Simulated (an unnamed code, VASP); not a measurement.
This is a calculation of NbP for VASP 6.6.1.

The input INCAR:

```
ALGO = Normal
EDIFF = 1E-7
EDIFFG = -0.02
ENCUT = 600
GGA = RP
IBRION = 2
ISIF = 3
ISMEAR = -1
IVDW = 12
LASPH = T
LCHARG = F
LREAL = F
LWAVE = F
NELM = 100
NSW = 80
PREC = Accurate
SIGMA = 0.1
```

The input KPOINTS:

```
k-points
0
Gamma
  11 11 11
```

File POSCAR:

```
NbP
1.0
    6.2096358700      0.0000000000      0.0000000000
    4.4025296481      4.3791906028      0.0000000000
   -5.3060827590     -2.1895953014      2.3686991807
Nb P
2 2
Direct
    0.2498808000      0.7498808000      0.5000000000
    0.4998808000      0.4998808000      0.0000000000
    0.8327477700      0.3327477700      0.5000000000
    0.0827477700      0.0827477700      0.0000000000
```

Potentials or basis: VASP PAW PBE potentials, release 64 (Nb_sv, P).

Command:

```sh
$ cat potpaw_PBE.64/Nb_sv/POTCAR potpaw_PBE.64/P/POTCAR > POTCAR
$ mpirun -np 1 vasp_std > vasp.out
```

Task: Translate it to the unnamed code. Potentials there: all-electron LAPW, scalar-relativistic.

Result: As run (the cutoff follows the program's own potentials):

Contents of input.yaml:

```yaml
crystal:
  lattice:
    - [6.20963587, 0.0, 0.0]
    - [4.4025296481, 4.3791906028, 0.0]
    - [-5.306082759, -2.1895953014, 2.3686991807]
  atoms:
    - { symbol: Nb, position: [0.2498808, 0.7498808, 0.5] }
    - { symbol: Nb, position: [0.4998808, 0.4998808, 0.0] }
    - { symbol: P, position: [0.83274777, 0.33274777, 0.5] }
    - { symbol: P, position: [0.08274777, 0.08274777, 0.0] }
kpoints:
  mp_grid: { grid: [11, 11, 11] }
scf:
  occupations: { method: fermi_dirac, width: 0.1 }
hamiltonian:
  xc: rpbe
  dispersion: d3bj
  pseudopotentials: { kind: all_electron, lapw: { basis_error: 0.002 } }
output:
  forces: true
  stress: true
relax:
  f_tol: 0.02
  max_steps: 60
  cell: {}
```

Potentials or basis: all-electron LAPW, scalar-relativistic.

Command:

```bash
$ dft run input.yaml --threads 2 --pin off --max-ram 6144MiB --backend cpu --events-out ev --progress --plain --runs-dir out
```

Both were run:

|  | VASP | unnamed code | unnamed code less VASP |
| --- | --- | --- | --- |
| relaxed volume (Å³/atom) | 13.38 | 13.42 | +0.047 |
| relaxed length of the cell vector where the two differ most in proportion (Å) | 5.681 | 5.690 | +0.0088 |

VASP's potentials were made for PBE, not for RPBE. The unnamed code ran all-electron here, and VASP with PAW potentials.

Noted on VASP's run: the volume moved by over 15 %. Noted on the unnamed code's run: the volume moved by over 15 %.

Run times:

|  | VASP | unnamed code |
| --- | --- | --- |
| wall time | not given | 6.5 min |
| run on | 1 core | 2 threads |
| processor | Intel Xeon 6975P-C (Granite Rapids) | Arm Neoverse V1 |
| launch command | `mpirun -np 1 vasp_std > vasp.out` | `dft run input.yaml --threads 2 --pin off --max-ram 6144MiB --backend cpu --events-out ev --progress --plain --runs-dir out` |

Each run was timed once on a host shared with other jobs, which can slow it. The unnamed code's time covers its whole relaxation, of 7 steps. The unnamed code was a development build. These times show the scale of the cost.
